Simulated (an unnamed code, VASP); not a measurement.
# Ir in VASP and in the unnamed code

INCAR

```
PREC = Accurate ; ENCUT = 600
EDIFF = 1E-7 ; ISMEAR = 0
SIGMA = 0.15 ; LREAL = F
LASPH = T ; NELM = 80
ALGO = Fast ; ISIF = 3
LWAVE = F ; LCHARG = F
GGA = PE ; IBRION = 2
NSW = 100 ; EDIFFG = -0.01
```

Contents of KPOINTS:

```
Automatic mesh
0
Gamma
  12 12 10
```

The input POSCAR:

```
Ir
1.0
    0.0000000000     -1.9353284929     -1.9353284929
    0.0000000000      1.9353284929     -1.9353284929
    3.8706569858      0.0000000000      0.0000000000
Ir
2
Direct
    0.4973067294      0.5028036316      0.5014590355
    0.0026932706     -0.0028036316     -0.0014590355
```

Input for the unnamed code:

```yaml
crystal:
  lattice:
    - [0.0, -1.9353284929, -1.9353284929]
    - [0.0, 1.9353284929, -1.9353284929]
    - [3.8706569858, 0.0, 0.0]
  atoms:
    - { symbol: Ir, position: [0.4973067294, 0.5028036316, 0.5014590355] }
    - { symbol: Ir, position: [0.0026932706, -0.0028036316, -0.0014590355] }
basis:
  ecutwfc: 420
kpoints:
  mp_grid: { grid: [12, 12, 10] }
hamiltonian:
  xc: pbe
scf:
  occupations: { method: gaussian, width: 0.15 }
output:
  forces: true
  stress: true
  eigenvalues: true
relax:
  adjacent_minimum: "off"
  f_tol: 0.01
  max_steps: 80
  cell: { stress_tol: 0.1 }
```

Change from the starting cell: all atoms moved at random, sigma 0.05 Å a component; relaxed back.

Alike in both runs: task relaxation of cell and atoms; functional PBE; k mesh 12 × 12 × 10; occupations gaussian, width 0.15 eV; no spin polarisation.

|  | VASP | unnamed code |
| --- | --- | --- |
| version | VASP 6.6.1 | unnamed code |
| potentials or method | VASP PAW PBE potentials, release 64 (Ir) | scalar-relativistic, plane waves, PAW |
| plane-wave cutoff (eV) | 600 | 420 |
| valence electrons in the cell | 18 | 34 |

VASP gave:

* gap on the k mesh at the Fermi level, each at its own relaxed structure (eV): none
* relaxed volume (Å³/atom): 14.52
* relaxed length of the cell vector where the two differ most in proportion (Å): 3.874

Problem. Estimate the unnamed code's values.

Solution. gap on the k mesh at the Fermi level, each at its own relaxed structure (eV): none; relaxed volume (Å³/atom): 14.49; relaxed length of the cell vector where the two differ most in proportion (Å): 3.872.

A gap of «none» marks a metal or a gap that the smearing closes. VASP's potentials hold 18 valence electrons a cell and the unnamed code's 34, so a difference there can come from the potentials and not from the codes.

Spin-orbit coupling is off throughout.

Time and hardware:

- unnamed code: 56 s of wall time on 2 threads of an Intel Xeon Platinum 8259CL (Skylake/Cascade Lake), started by `dft run input.yaml --threads 2 --pin off --max-ram 5120MiB --backend cpu --events-out ev --progress --plain --runs-dir out`.

Each time is that of a single run on a shared host, so it is rough. The unnamed code's time covers its whole relaxation, of 5 steps. The unnamed code was a development build.
